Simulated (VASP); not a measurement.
# ZrSnSe2S2 (an interface model) in VASP: single point with PBE

Aim: the single point of ZrSnSe2S2 (an interface model) with PBE.

All numbers are computed with VASP 6.6.1; they aren't measurements. Logs are shortened: lines on timing, memory, paths and dates and some standing lists are left out, and cuts for length are marked.

## Step 1: The cell of the first run

The cell holds layers of an interface, 6 atoms: a = 3.713 Å, b = 3.713 Å, c = 24.320 Å, α = 90.00°, β = 90.00°, γ = 120.00°.

## Step 2: Single point, PBE

Contents of INCAR:

```
ALGO     = Normal         # electronic algorithm
DIPOL    = 0.5 0.5 0.498
EDIFF    = 1E-6           # SCF threshold, eV
ENCUT    = 400            # plane-wave cutoff, eV
GGA      = PE             # functional
GGA_COMPAT= False        
IDIPOL   = 3            
ISIF     = 2              # what is computed and relaxed
ISMEAR   = 0              # smearing method
LASPH    = True           # aspherical terms in the spheres
LCHARG   = False          # write CHGCAR
LDIPOL   = True         
LREAL    = False          # projectors in reciprocal space
LWAVE    = False          # write WAVECAR
NBANDS   = 34             # bands
NELM     = 120            # most SCF steps
NELMDL   = -8           
PREC     = Accurate       # precision mode
SIGMA    = 0.04           # smearing width, eV
```

Contents of KPOINTS:

```
k-points
0
Gamma
  12 12 1
```

Contents of POSCAR:

```
ZrSnSe2S2
1.0
    3.7126624175      0.0000000000      0.0000000000
   -1.8563312088      3.2152599692      0.0000000000
    0.0000000000      0.0000000000     24.3200000000
S Sn Se Zr
2 1 2 1
Direct
    0.3333333333      0.6666666667      0.3124823985
    0.6666666667      0.3333333333      0.4329822184
    0.0000000000      0.0000000000      0.3726954952
    0.0000000000      0.0000000000      0.5569037025
    0.3333333333      0.6666666667      0.6894154856
    0.6666666667      0.3333333333      0.6231851736
```

Potentials or basis: VASP PAW PBE potentials, release 64 (S, Sn_d, Se, Zr_sv).

Started as:

```console
cat potpaw_PBE.64/S/POTCAR potpaw_PBE.64/Sn_d/POTCAR potpaw_PBE.64/Se/POTCAR potpaw_PBE.64/Zr_sv/POTCAR > POTCAR
mpirun -np 1 vasp_std > vasp.out
```

OUTCAR:

```text
EDIFF = 1E-6
   ENCUT = 400
   GGA = PE
   ISIF = 2
   ISMEAR = 0
   LASPH = True
   LREAL = False
   NELM = 120
   NELMDL = -8
   PREC = Accurate

 ion  position               nearest neighbor table
   1  0.333  0.667  0.312-   3 2.60   3 2.60   3 2.60
   2  0.667  0.333  0.433-   3 2.60   3 2.60   3 2.60
   3  0.000  0.000  0.373-   1 2.60   1 2.60   1 2.60   2 2.60   2 2.60   2 2.60
   4  0.000  0.000  0.557-   6 2.68   6 2.68   6 2.68
   5  0.333  0.667  0.689-   6 2.68   6 2.68   6 2.68
   6  0.667  0.333  0.623-   5 2.68   5 2.68   5 2.68   4 2.68   4 2.68   4 2.68

  LATTYP: Found a hexagonal cell.
 ALAT       =     3.7126624175
 C/A-ratio  =     6.5505551718

  Lattice vectors:

 A1 = (   3.7126624175,   0.0000000000,   0.0000000000)
 A2 = (  -1.8563312088,   3.2152599692,   0.0000000000)
 A3 = (   0.0000000000,   0.0000000000,  24.3200000000)

Analysis of symmetry for initial positions (statically):
=====================================================================
 Subroutine PRICEL returns:
 Original cell was already a primitive cell.

 Routine SETGRP: Setting up the symmetry group for a
 hexagonal supercell.

 Subroutine GETGRP returns: Found  6 space group operations
 (whereof  6 operations were pure point group operations)
 out of a pool of 24 trial point group operations.

The static configuration has the point symmetry C_3v.

Analysis of symmetry for dynamics (positions and initial velocities):
=====================================================================
 Subroutine PRICEL returns:
 Original cell was already a primitive cell.

 Routine SETGRP: Setting up the symmetry group for a
 hexagonal supercell.

 Subroutine GETGRP returns: Found  6 space group operations
 (whereof  6 operations were pure point group operations)
 out of a pool of 24 trial point group operations.

The dynamic configuration has the point symmetry C_3v.

 Subroutine INISYM returns: Found  6 space group operations
 (whereof  6 operations are pure point group operations),
 and found     1 'primitive' translations

----------------------------------------------------------------------------------------

                                     Primitive cell

  volume of cell :     290.3121

  direct lattice vectors                    reciprocal lattice vectors
     3.712662417  0.000000000  0.000000000     0.269348486  0.155508421  0.000000000
    -1.856331209  3.215259969  0.000000000     0.000000000  0.311016841  0.000000000
     0.000000000  0.000000000 24.320000000     0.000000000  0.000000000  0.041118421

  length of vectors
     3.712662417  3.712662417 24.320000000     0.311016841  0.311016841  0.041118421

  position of ions in fractional coordinates (direct lattice)
     0.333333333  0.666666667  0.312482399
     0.666666667  0.333333333  0.432982218
     0.000000000  0.000000000  0.372695495
     0.000000000  0.000000000  0.556903703
     0.333333333  0.666666667  0.689415486
     0.666666667  0.333333333  0.623185174

  ion indices of the primitive-cell ions
   primitive index   ion index
                 1           1
                 2           2
                 3           3
                 4           4
                 5           5
                 6           6

----------------------------------------------------------------------------------------

 KPOINTS: k-points

Automatic generation of k-mesh.
 Grid dimensions read from file:
 generate k-points for:   12   12    1

 Generating k-lattice:

  Cartesian coordinates                     Fractional coordinates (reciprocal lattice)
     0.022445707  0.012959035  0.000000000     0.083333333  0.000000000  0.000000000
     0.000000000  0.025918070  0.000000000     0.000000000  0.083333333  0.000000000
     0.000000000  0.000000000  0.041118421     0.000000000  0.000000000  1.000000000

  Length of vectors
     0.025918070  0.025918070  0.041118421

  Shift w.r.t. Gamma in fractional coordinates (k-lattice)
     0.000000000  0.000000000  0.000000000

 Subroutine IBZKPT returns following result:
 ===========================================

 Found     19 irreducible k-points:

 Following reciprocal coordinates:
            Coordinates               Weight
  0.000000  0.000000  0.000000      1.000000
  0.083333 -0.000000  0.000000      6.000000
  0.166667  0.000000  0.000000      6.000000
  0.250000 -0.000000  0.000000      6.000000
  0.333333  0.000000  0.000000      6.000000
  0.416667 -0.000000  0.000000      6.000000
[... 11 lines left out ...]
  0.333333  0.250000  0.000000     12.000000
  0.333333  0.333333  0.000000      2.000000
   k-points           NKPTS =     19   k-points in BZ     NKDIM =     19   number of bands    NBANDS=     34
   number of dos      NEDOS =    301   number of ions     NIONS =      6
   total plane-waves  NPLWV =  92160
   dimension x,y,z NGX =    24 NGY =   24 NGZ =  160
   dimension x,y,z NGXF=    48 NGYF=   48 NGZF=  320
   ions per type =               2   1   2   1
   NGX,Y,Z   is equivalent  to a cutoff of  10.75, 10.75, 10.94 a.u.
   NGXF,Y,Z  is equivalent  to a cutoff of  21.49, 21.49, 21.87 a.u.
 SYSTEM =  unknown system
   PREC   = accura    normal or accurate (medium, high low for compatibility)
   ISTART =      0    job   : 0-new  1-cont  2-samecut
   ICHARG =      2    charge: 1-file 2-atom 10-const
   ISPIN  =      1    spin polarized calculation?
   LNONCOLLINEAR =      F non collinear calculations
   LSORBIT =      F    spin-orbit coupling
   LASPH  =      T    aspherical Exc in radial PAW
   ENCUT  =  400.0 eV  29.40 Ry    5.42 a.u.   6.05  6.05 39.66*2*pi/ulx,y,z
   NELM   =    120;   NELMIN=  2; NELMDL= -8     # of ELM steps
   EDIFF  = 0.1E-05   stopping-criterion for ELM
   LREAL  =      F    real-space projection
   EDIFFG = 0.1E-04   stopping-criterion for IOM
   NSW    =      0    number of steps for IOM
   IBRION =     -1    ionic relax: 0-MD 1-quasi-New 2-CG
   NFREE  =      0    steps in history (QN), initial steepest desc. (CG)
   ISIF   =      2    stress and relaxation
   ISYM   =      2    0-nonsym 1-usesym 2-fastsym
   POTIM  = 0.5000    time-step for ionic-motion
   TEBEG  =    0.0;   TEEND  =   0.0 temperature during run
   PSTRESS=    0.0 pullay stress
   NELECT =      50.0000    total number of electrons
   NUPDOWN=      -1.0000    fix difference up-down
   EMIN   =  10.00;   EMAX   =-10.00  energy-range for DOS
   EFERMI =   0.00;   METHOD = LEGACY
   ISMEAR =     0;   SIGMA  =   0.04  broadening in eV -4-tet -1-fermi 0-gaus
   EFERMI_NEDOS =   21; number of points for ismear=-14 and -15
   IALGO  =     38    algorithm
   IMIX   =      4    mixing-type and parameters
     AMIX     =   0.40;   BMIX     =  1.00
     AMIX_MAG =   1.60;   BMIX_MAG =  1.00
  volume/ion in A,a.u.               =      48.39       326.52
  Fermi-wavevector in a.u.,A,eV,Ry     =   0.910842  1.721242 11.287848  0.829633
  Thomas-Fermi vector in A             =   2.035052
   LORBIT       =      0    0 simple, 1 ext, 2 COOP (PROOUT), +10 PAW based schemes
   GGA     = PE    functional components
   LHFCALC =     F    Hartree Fock is set to
   AEXX    =    0.0000 exact exchange contribution
   IVDW    =     0    specifies the selected vdW correction
   LEPSILON=     F    determine dielectric tensor
   LRPA    =     F    only Hartree local field effects (RPA)
 non-spin polarized calculation
 Gauss-broadening in eV      SIGMA  =   0.04
  energy-cutoff  :      400.00
  volume of cell :      290.31
 maximum number of plane-waves:      5358
   NGX = 13   NGY = 13   NGZ = 79

 dipolmoment           0.000000      0.000000      0.001720 electrons x Angstroem

 number of electron      50.0000012 magnetization

 dipolmoment           0.000000      0.000000     -0.008342 electrons x Angstroem

 Free energy of the ion-electron system (eV)
  ---------------------------------------------------
  ext. energy  EPLUGINS =         0.00000000
  ---------------------------------------------------
  free energy    TOTEN  =       -32.73144621 eV

  energy without entropy =      -32.73140505  energy(sigma->0) =      -32.73142563

 E-fermi :  -0.1794     XC(G=0):  -5.1891

 val. band max:       -0.2456631396   @ k =   0.0000   0.0000   0.0000
 cond. band min:      -0.1088743334   @ k =   0.5000  -0.0000   0.0000
 fundamental gap:      0.1367888062
 Fermi energy:        -0.1793551918

 k-point     1 :       0.0000    0.0000    0.0000
  band No.  band energies     occupation
      1     -49.6753      2.00000
      2     -27.7349      2.00000
      3     -27.6100      2.00000
      4     -27.6100      2.00000
      5     -22.2607      2.00000
      6     -22.2607      2.00000
[... 26 lines left out ...]
     33       4.1815      0.00000
     34       4.1832      0.00000

 k-point     2 :       0.0833   -0.0000    0.0000
  band No.  band energies     occupation
      1     -49.6743      2.00000
      2     -27.7313      2.00000
      3     -27.6254      2.00000
      4     -27.6133      2.00000
      5     -22.2645      2.00000
      6     -22.2573      2.00000
[... 26 lines left out ...]
     33       3.9944      0.00000
     34       4.1357      0.00000

 k-point     3 :       0.1667    0.0000    0.0000
  band No.  band energies     occupation
      1     -49.6713      2.00000
      2     -27.7215      2.00000
      3     -27.6669      2.00000
      4     -27.6223      2.00000
      5     -22.2760      2.00000
      6     -22.2492      2.00000
[... 26 lines left out ...]
     33       4.1549      0.00000
     34       4.4087      0.00000

 k-point     4 :       0.2500   -0.0000    0.0000
  band No.  band energies     occupation
      1     -49.6673      2.00000
      2     -27.7246      2.00000
      3     -27.7063      2.00000
      4     -27.6346      2.00000
      5     -22.2931      2.00000
      6     -22.2415      2.00000
[... 26 lines left out ...]
     33       4.7892      0.00000
     34       4.8235      0.00000

 k-point     5 :       0.3333    0.0000    0.0000
  band No.  band energies     occupation
      1     -49.6633      2.00000
      2     -27.7791      2.00000
      3     -27.6935      2.00000
      4     -27.6467      2.00000
      5     -22.3110      2.00000
      6     -22.2378      2.00000
[... 436 lines left out ...]
 k-point    17 :       0.2500    0.2500    0.0000
  band No.  band energies     occupation
      1     -49.6592      2.00000
      2     -27.7902      2.00000
      3     -27.7042      2.00000
      4     -27.6794      2.00000
      5     -22.3019      2.00000
      6     -22.2582      2.00000
[... 26 lines left out ...]
     33       5.1033      0.00000
     34       5.3983      0.00000

 k-point    18 :       0.3333    0.2500    0.0000
  band No.  band energies     occupation
      1     -49.6578      2.00000
      2     -27.7917      2.00000
      3     -27.7264      2.00000
      4     -27.6753      2.00000
      5     -22.2990      2.00000
      6     -22.2657      2.00000
[... 26 lines left out ...]
     33       4.9610      0.00000
     34       5.6389      0.00000

 k-point    19 :       0.3333    0.3333    0.0000
  band No.  band energies     occupation
      1     -49.6572      2.00000
      2     -27.7637      2.00000
      3     -27.7636      2.00000
      4     -27.6737      2.00000
      5     -22.2829      2.00000
      6     -22.2828      2.00000
[... 26 lines left out ...]
     33       4.9380      0.00000
     34       5.9418      0.00000

------------------------ aborting loop because EDIFF is reached ----------------------------------------

 vacuum level on the upper side and lower side of the slab       (xc-potential included)        -0.219        -0.114

  FORCE on cell =-STRESS in cart. coord.  units (eV):
  Direction    XX          YY          ZZ          XY          YZ          ZX
  --------------------------------------------------------------------------------------
  -------------------------------------------------------------------------------------
  Total        1.6511720      1.6511720      1.2401822     -0.0000000      0.0000000      0.0000000
  in kB        9.1125048      9.1125048      6.8443299     -0.0000000      0.0000000      0.0000000
  external PRESSURE =       8.3564465 kB  Pullay stress =       0.0000000 kB

 VOLUME and BASIS-vectors are now :
 -----------------------------------------------------------------------------
  energy-cutoff  :      400.00
  volume of cell :      290.31
      direct lattice vectors                 reciprocal lattice vectors
     3.712662417  0.000000000  0.000000000     0.269348486  0.155508421  0.000000000
    -1.856331209  3.215259969  0.000000000     0.000000000  0.311016841  0.000000000
     0.000000000  0.000000000 24.320000000     0.000000000  0.000000000  0.041118421

 POSITION                                       TOTAL-FORCE (eV/Angst)
 -----------------------------------------------------------------------------------
     -0.00000      2.14351      7.59957        -0.000000      0.000000     -0.094151
      1.85633      1.07175     10.53013         0.000000      0.000000     -0.004586
      0.00000      0.00000      9.06395         0.000000      0.000000     -0.063085
      0.00000      0.00000     13.54390         0.000000      0.000000      0.001627
     -0.00000      2.14351     16.76658        -0.000000      0.000000      0.122054
      1.85633      1.07175     15.15586        -0.000000     -0.000000      0.038141
 -----------------------------------------------------------------------------------
    total drift:                               -0.000000      0.000000     -0.000253

  FREE ENERGIE OF THE ION-ELECTRON SYSTEM (eV)
  ---------------------------------------------------
  free  energy   TOTEN  =       -32.7314462093 eV

  energy  without entropy=      -32.7314050504  energy(sigma->0) =      -32.73142563

 vacuum level on the upper side and lower side of the slab         5.062         5.165
```

Wall time 4.3 min (1 thread of Intel Xeon (Emerald Rapids), shared host); peak memory 0.38 GiB.

What came out:

- Free energy: -32.7314 eV
- Largest force: 0.122 eV/Å
- Band gap on the k mesh: 0.14 eV (least direct gap 1.03 eV)

Forces in eV/Å, atoms in the order of the input:
```
S    0.000  0.000 -0.094
S    0.000  0.000 -0.005
Sn   0.000  0.000 -0.063
Se   0.000  0.000  0.002
Se   0.000  0.000  0.122
Zr   0.000  0.000  0.038
```

Caveat: semilocal functionals underestimate gaps, and a narrow one can read as zero; spin-orbit coupling is left out, which moves the levels of the heavy elements.
